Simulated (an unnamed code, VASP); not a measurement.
**Two plane-wave programs on LaO2F2**

The input INCAR:

```
ALGO = Normal
EDIFF = 1E-6
EDIFFG = -0.01
ENCUT = 600
GGA = PE
IBRION = 2
ISIF = 3
ISMEAR = 0
LASPH = True
LCHARG = False
LREAL = False
LWAVE = False
NELM = 80
NSW = 100
PREC = Accurate
SIGMA = 0.1
```

File KPOINTS:

```
k-points
0
Gamma
  12 12 12
```

Contents of POSCAR:

```
LaO2F2
1.0
   -2.2096350089      2.2096350089      3.4448124765
    2.2096350089     -2.2096350089      3.4448124765
    2.2096350089      2.2096350089     -3.4448124765
La O F
1 2 2
Direct
    0.0000000000      0.0000000000      0.0000000000
    0.2500000000      0.7500000000      0.5000000000
    0.7500000000      0.2500000000      0.5000000000
    0.6730232472      0.6730232472      0.0000000000
    0.3269767528      0.3269767528      0.0000000000
```

Input for the unnamed code:

```yaml
crystal:
  lattice:
    - [-2.2096350089, 2.2096350089, 3.4448124765]
    - [2.2096350089, -2.2096350089, 3.4448124765]
    - [2.2096350089, 2.2096350089, -3.4448124765]
  atoms:
    - { symbol: La, position: [0.0, 0.0, 0.0] }
    - { symbol: O, position: [0.25, 0.75, 0.5] }
    - { symbol: O, position: [0.75, 0.25, 0.5] }
    - { symbol: F, position: [0.6730232472, 0.6730232472, 0.0] }
    - { symbol: F, position: [0.3269767528, 0.3269767528, 0.0] }
basis:
  ecutwfc: 420
kpoints:
  mp_grid: { grid: [12, 12, 12] }
hamiltonian:
  xc: pbe
scf:
  occupations: { method: gaussian, width: 0.1 }
output:
  forces: true
  stress: true
  eigenvalues: true
relax:
  adjacent_minimum: "off"
  f_tol: 0.01
  max_steps: 80
  cell: { stress_tol: 0.05 }
```

Change from the starting cell: species swapped into the YSi2Ni2 type (I4/mmm, No. 139).

Alike in both runs: task relaxation of cell and atoms; functional PBE; k mesh 12 × 12 × 12; occupations gaussian, width 0.1 eV; no spin polarisation.

|  | VASP | unnamed code |
| --- | --- | --- |
| version | VASP 6.6.1 | unnamed code |
| potentials or method | VASP PAW PBE potentials, release 64 (La, O, F) | scalar-relativistic, plane waves, PAW |
| plane-wave cutoff (eV) | 600 | 420 |
| valence electrons in the cell | 37 | 37 |

VASP gave:

```
gap on the k mesh at the Fermi level, each at its own relaxed structure (eV)  : none
relaxed volume (Å³/atom)                                                      : 13.41
relaxed length of the cell vector where the two differ most in proportion (Å) : 4.646
```

Task: Estimate the unnamed code's values.

Result: gap on the k mesh at the Fermi level, each at its own relaxed structure (eV): none; relaxed volume (Å³/atom): 13.48; relaxed length of the cell vector where the two differ most in proportion (Å): 4.653.

A gap of «none» marks a metal or a gap that the smearing closes.

Spin-orbit coupling is off throughout.

Cost of the runs:

- unnamed code: 62 s of wall time on 1 thread of an AMD EPYC 7R43 (Zen 3), started by `dft run input.yaml --threads 1 --pin off --max-ram 2560MiB --backend cpu --events-out ev --progress --plain --runs-dir out`.

Each time is that of a single run on a host shared with other jobs, which can slow it. The unnamed code's time covers its whole relaxation, of 5 steps. The unnamed code was a development build.
